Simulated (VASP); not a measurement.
# PbS in VASP: further runs

The runs below take PbS through single point, with PBEsol.

Program: VASP 6.6.1. These are calculated values, not measurements. Logs are shortened: lines on timing, memory, paths and dates and some standing lists are left out, and cuts for length are marked.

## (1) The cell of the first run

The cell holds a slab with vacuum, 4 atoms: a = 4.047 Å, b = 4.047 Å, c = 11.757 Å, α = 93.68°, β = 93.68°, γ = 89.21°.

## (2) Single point, PBEsol (equal xx and yy strain of -2 %)

INCAR reads:

```
SYSTEM = PbS
PREC = Accurate ; ENCUT = 520
EDIFF = 1E-7 ; ISMEAR = -1
SIGMA = 0.01 ; LREAL = .FALSE.
LASPH = .TRUE. ; NELM = 100
ALGO = Normal ; ISIF = 2
LWAVE = .FALSE. ; LCHARG = .TRUE.
GGA = PS ; LELF = .TRUE.
LVHAR = .TRUE. ; NBANDS = 28
```

KPOINTS reads:

```
Automatic mesh
0
G
  7 7 3
  0 0 0
```

POSCAR reads:

```
PbS
1.0
    2.8816900000     -2.8420000000      0.0000000000
    2.8816900000      2.8420000000      0.0000000000
   -1.0584490000      0.0000000000     11.7092900000
Pb S
2 2
Direct
    0.7756000000      0.7756000000      0.6363800000
    0.2244000000      0.2244000000      0.3636200000
    0.2684000000      0.2684000000      0.5986000000
    0.7316000000      0.7316000000      0.4014000000
```

Potentials or basis: VASP PAW PBE potentials, release 64 (Pb_d, S).

Launch:

```
> cat potpaw_PBE.64/Pb_d/POTCAR potpaw_PBE.64/S/POTCAR > POTCAR
> mpirun -np 1 vasp_std > vasp.out
```

OUTCAR:

```text
SYSTEM = PbS
   PREC = Accurate
   ENCUT = 520
   EDIFF = 1E-7
   ISMEAR = -1
   LREAL = .FALSE.
   LASPH = .TRUE.
   NELM = 100
   ISIF = 2
   GGA = PS

 ion  position               nearest neighbor table
   1  0.776  0.776  0.636-   4 2.75   3 2.88   3 2.88   3 2.91   3 2.92
   2  0.224  0.224  0.364-   3 2.75   4 2.88   4 2.88   4 2.91   4 2.92
   3  0.268  0.268  0.599-   2 2.75   1 2.88   1 2.88   1 2.91   1 2.92
   4  0.732  0.732  0.401-   1 2.75   2 2.88   2 2.88   2 2.91   2 2.92

  LATTYP: Found a base centered monoclinic cell.
 ALAT       =     5.7633800000
 B/A-ratio  =     0.9862268322
 C/A-ratio  =     2.0399542227
 COS(beta)  =    -0.0900268926

  Lattice vectors:

 A1 = (   2.8816900000,  -2.8420000000,   0.0000000000)
 A2 = (   2.8816900000,   2.8420000000,   0.0000000000)
 A3 = (  -1.0584490000,   0.0000000000,  11.7092900000)

Analysis of symmetry for initial positions (statically):
=====================================================================
 Subroutine PRICEL returns:
 Original cell was already a primitive cell.

 Routine SETGRP: Setting up the symmetry group for a
 base centered monoclinic supercell.

 Subroutine GETGRP returns: Found  4 space group operations
 (whereof  4 operations were pure point group operations)
 out of a pool of  4 trial point group operations.

The static configuration has the point symmetry C_2h.

Analysis of symmetry for dynamics (positions and initial velocities):
=====================================================================
 Subroutine PRICEL returns:
 Original cell was already a primitive cell.

 Routine SETGRP: Setting up the symmetry group for a
 base centered monoclinic supercell.

 Subroutine GETGRP returns: Found  4 space group operations
 (whereof  4 operations were pure point group operations)
 out of a pool of  4 trial point group operations.

The dynamic configuration has the point symmetry C_2h.

 Subroutine INISYM returns: Found  4 space group operations
 (whereof  4 operations are pure point group operations),
 and found     1 'primitive' translations

----------------------------------------------------------------------------------------

                                     Primitive cell

  volume of cell :     191.7926

  direct lattice vectors                    reciprocal lattice vectors
     2.881690000 -2.842000000  0.000000000     0.173509295 -0.175932442  0.015684191
     2.881690000  2.842000000  0.000000000     0.173509295  0.175932442  0.015684191
    -1.058449000  0.000000000 11.709290000     0.000000000  0.000000000  0.085402275

  length of vectors
     4.047357318  4.047357318 11.757031368     0.247595827  0.247595827  0.085402275

  position of ions in fractional coordinates (direct lattice)
     0.775600000  0.775600000  0.636380000
     0.224400000  0.224400000  0.363620000
     0.268400000  0.268400000  0.598600000
     0.731600000  0.731600000  0.401400000

  ion indices of the primitive-cell ions
   primitive index   ion index
                 1           1
                 2           2
                 3           3
                 4           4

----------------------------------------------------------------------------------------

 KPOINTS: Automatic mesh

Automatic generation of k-mesh.
 Grid dimensions read from file:
 generate k-points for:    7    7    3

 Generating k-lattice:

  Cartesian coordinates                     Fractional coordinates (reciprocal lattice)
     0.024787042 -0.025133206  0.002240599     0.142857143  0.000000000 -0.000000000
     0.024787042  0.025133206  0.002240599     0.000000000  0.142857143 -0.000000000
     0.000000000  0.000000000  0.028467425     0.000000000  0.000000000  0.333333333

  Length of vectors
     0.035370832  0.035370832  0.028467425

  Shift w.r.t. Gamma in fractional coordinates (k-lattice)
     0.000000000  0.000000000  0.000000000

 Subroutine IBZKPT returns following result:
 ===========================================

 Found     44 irreducible k-points:

 Following reciprocal coordinates:
            Coordinates               Weight
  0.000000  0.000000  0.000000      1.000000
  0.142857  0.000000 -0.000000      4.000000
  0.285714  0.000000  0.000000      4.000000
  0.428571 -0.000000  0.000000      4.000000
  0.142857  0.142857 -0.000000      2.000000
  0.285714  0.142857  0.000000      4.000000
[... 16 lines left out ...]
 -0.142857 -0.000000  0.333333      4.000000
  0.142857  0.142857  0.333333      2.000000
 [... further k-points ...]
   k-points           NKPTS =     44   k-points in BZ     NKDIM =     44   number of bands    NBANDS=     28
   number of dos      NEDOS =    301   number of ions     NIONS =      4
   total plane-waves  NPLWV =  81000
   dimension x,y,z NGX =    30 NGY =   30 NGZ =   90
   dimension x,y,z NGXF=    60 NGYF=   60 NGZF=  180
   ions per type =               2   2
   NGX,Y,Z   is equivalent  to a cutoff of  12.32, 12.32, 12.73 a.u.
   NGXF,Y,Z  is equivalent  to a cutoff of  24.65, 24.65, 25.45 a.u.
 SYSTEM =  PbS
   PREC   = accura    normal or accurate (medium, high low for compatibility)
   ISTART =      0    job   : 0-new  1-cont  2-samecut
   ICHARG =      2    charge: 1-file 2-atom 10-const
   ISPIN  =      1    spin polarized calculation?
   LNONCOLLINEAR =      F non collinear calculations
   LSORBIT =      F    spin-orbit coupling
   LASPH  =      T    aspherical Exc in radial PAW
   ENCUT  =  520.0 eV  38.22 Ry    6.18 a.u.   7.53  7.53 21.86*2*pi/ulx,y,z
   NELM   =    100;   NELMIN=  2; NELMDL= -5     # of ELM steps
   EDIFF  = 0.1E-06   stopping-criterion for ELM
   LREAL  =      F    real-space projection
   EDIFFG = 0.1E-05   stopping-criterion for IOM
   NSW    =      0    number of steps for IOM
   IBRION =     -1    ionic relax: 0-MD 1-quasi-New 2-CG
   NFREE  =      0    steps in history (QN), initial steepest desc. (CG)
   ISIF   =      2    stress and relaxation
   ISYM   =      2    0-nonsym 1-usesym 2-fastsym
   POTIM  = 0.5000    time-step for ionic-motion
   TEBEG  =    0.0;   TEEND  =   0.0 temperature during run
   PSTRESS=    0.0 pullay stress
   NELECT =      40.0000    total number of electrons
   NUPDOWN=      -1.0000    fix difference up-down
   EMIN   =  10.00;   EMAX   =-10.00  energy-range for DOS
   EFERMI =   0.00;   METHOD = LEGACY
   ISMEAR =    -1;   SIGMA  =   0.01  broadening in eV -4-tet -1-fermi 0-gaus
   EFERMI_NEDOS =   21; number of points for ismear=-14 and -15
   IALGO  =     38    algorithm
   IMIX   =      4    mixing-type and parameters
     AMIX     =   0.40;   BMIX     =  1.00
     AMIX_MAG =   1.60;   BMIX_MAG =  1.00
  volume/ion in A,a.u.               =      47.95       323.57
  Fermi-wavevector in a.u.,A,eV,Ry     =   0.970847  1.834635 12.824092  0.942544
  Thomas-Fermi vector in A             =   2.101016
   LORBIT       =      0    0 simple, 1 ext, 2 COOP (PROOUT), +10 PAW based schemes
   GGA     = PS    functional components
   LHFCALC =     F    Hartree Fock is set to
   AEXX    =    0.0000 exact exchange contribution
   IVDW    =     0    specifies the selected vdW correction
   LEPSILON=     F    determine dielectric tensor
   LRPA    =     F    only Hartree local field effects (RPA)
 non-spin polarized calculation
  energy-cutoff  :      520.00
  volume of cell :      191.79
 maximum number of plane-waves:      5215
 NGX is ok and might be reduce to    30

 number of electron      39.9999994 magnetization

 Free energy of the ion-electron system (eV)
  ---------------------------------------------------
  ext. energy  EPLUGINS =         0.00000000
  ---------------------------------------------------
  free energy    TOTEN  =       -18.40432357 eV

  energy without entropy =      -18.40432357  energy(sigma->0) =      -18.40432357

 E-fermi :   1.2176     XC(G=0):  -6.0639

 val. band max:        0.9329649404   @ k =   0.4286  -0.0000   0.3333
 cond. band min:       2.0177886263   @ k =   0.0000   0.0000   0.3333
 fundamental gap:      1.0848236859
 Fermi energy:         1.2176367594

 k-point     1 :       0.0000    0.0000    0.0000
  band No.  band energies     occupation
      1     -15.4138      2.00000
      2     -15.3096      2.00000
      3     -15.3024      2.00000
      4     -15.2923      2.00000
      5     -15.2584      2.00000
      6     -15.2549      2.00000
[... 20 lines left out ...]
     27       7.4792      0.00000
     28       7.5233      0.00000

 k-point     2 :       0.1429    0.0000   -0.0000
  band No.  band energies     occupation
      1     -15.4003      2.00000
      2     -15.3066      2.00000
      3     -15.2928      2.00000
      4     -15.2815      2.00000
      5     -15.2597      2.00000
      6     -15.2565      2.00000
[... 20 lines left out ...]
     27       6.9536      0.00000
     28       7.1358      0.00000

 k-point     3 :       0.2857    0.0000    0.0000
  band No.  band energies     occupation
      1     -15.3706      2.00000
      2     -15.3082      2.00000
      3     -15.2764      2.00000
      4     -15.2682      2.00000
      5     -15.2679      2.00000
      6     -15.2602      2.00000
[... 20 lines left out ...]
     27       6.3627      0.00000
     28       7.4824      0.00000

 k-point     4 :       0.4286   -0.0000    0.0000
  band No.  band energies     occupation
      1     -15.3417      2.00000
      2     -15.3201      2.00000
      3     -15.2811      2.00000
      4     -15.2810      2.00000
      5     -15.2732      2.00000
      6     -15.2678      2.00000
[... 578 lines left out ...]
     27       6.1705      0.00000
     28       7.2906      0.00000

 k-point    23 :      -0.1429   -0.0000    0.3333
  band No.  band energies     occupation
      1     -15.4003      2.00000
      2     -15.3066      2.00000
      3     -15.2928      2.00000
      4     -15.2815      2.00000
      5     -15.2597      2.00000
      6     -15.2565      2.00000
[... 20 lines left out ...]
     27       6.9600      0.00000
     28       7.2597      0.00000

 k-point    24 :       0.1429    0.1429    0.3333
  band No.  band energies     occupation
      1     -15.3911      2.00000
      2     -15.3014      2.00000
      3     -15.2834      2.00000
      4     -15.2737      2.00000
      5     -15.2624      2.00000
      6     -15.2613      2.00000
[... 20 lines left out ...]
     27       6.1055      0.00000
     28       7.5278      0.00000

 [... further k-points ...]

------------------------ aborting loop because EDIFF is reached ----------------------------------------

  FORCE on cell =-STRESS in cart. coord.  units (eV):
  Direction    XX          YY          ZZ          XY          YZ          ZX
  --------------------------------------------------------------------------------------
  -------------------------------------------------------------------------------------
  Total        0.7362139      2.0330744     -2.0307845      0.0000000      0.0000000     -0.0121623
  in kB        6.1501073     16.9836864    -16.9645572      0.0000000      0.0000000     -0.1015998
  external PRESSURE =       2.0564121 kB  Pullay stress =       0.0000000 kB

 VOLUME and BASIS-vectors are now :
 -----------------------------------------------------------------------------
  energy-cutoff  :      520.00
  volume of cell :      191.79
      direct lattice vectors                 reciprocal lattice vectors
     2.881690000 -2.842000000  0.000000000     0.173509295 -0.175932442  0.015684191
     2.881690000  2.842000000  0.000000000     0.173509295  0.175932442  0.015684191
    -1.058449000  0.000000000 11.709290000     0.000000000  0.000000000  0.085402275

 POSITION                                       TOTAL-FORCE (eV/Angst)
 -----------------------------------------------------------------------------------
      3.79650      0.00000      7.45156        -0.001873      0.000000     -0.457597
      0.90843      0.00000      4.25773         0.001873      0.000000      0.457597
      0.91330      0.00000      7.00918        -0.002806      0.000000     -0.224244
      3.79163      0.00000      4.70011         0.002806      0.000000      0.224244
 -----------------------------------------------------------------------------------
    total drift:                               -0.000000     -0.000000      0.000000

  FREE ENERGIE OF THE ION-ELECTRON SYSTEM (eV)
  ---------------------------------------------------
  free  energy   TOTEN  =       -18.4043235708 eV

  energy  without entropy=      -18.4043235708  energy(sigma->0) =      -18.40432357
```

Wall time 2 min (1 thread of AMD EPYC 9R45 (Zen 5), shared host); peak memory 0.35 GiB.

What came out:

```
Free energy            : -18.4043 eV
Largest force          : 0.458 eV/Å
Band gap on the k mesh : 1.08 eV (least direct gap 1.09 eV)
```

Forces on the atoms (eV/Å):
```
Pb  -0.002  0.000 -0.458
Pb   0.002  0.000  0.458
S   -0.003  0.000 -0.224
S    0.003  0.000  0.224
```

Caveat: the cell differs from its parent crystal (equal xx and yy strain of -2 %); there is no dipole correction, which matters where the two faces differ; the PAW data sets were made with another functional, which shifts forces and pressure a little; spin-orbit coupling is left out, which moves the levels of the heavy elements.

(Continued in part 2 of 2.)
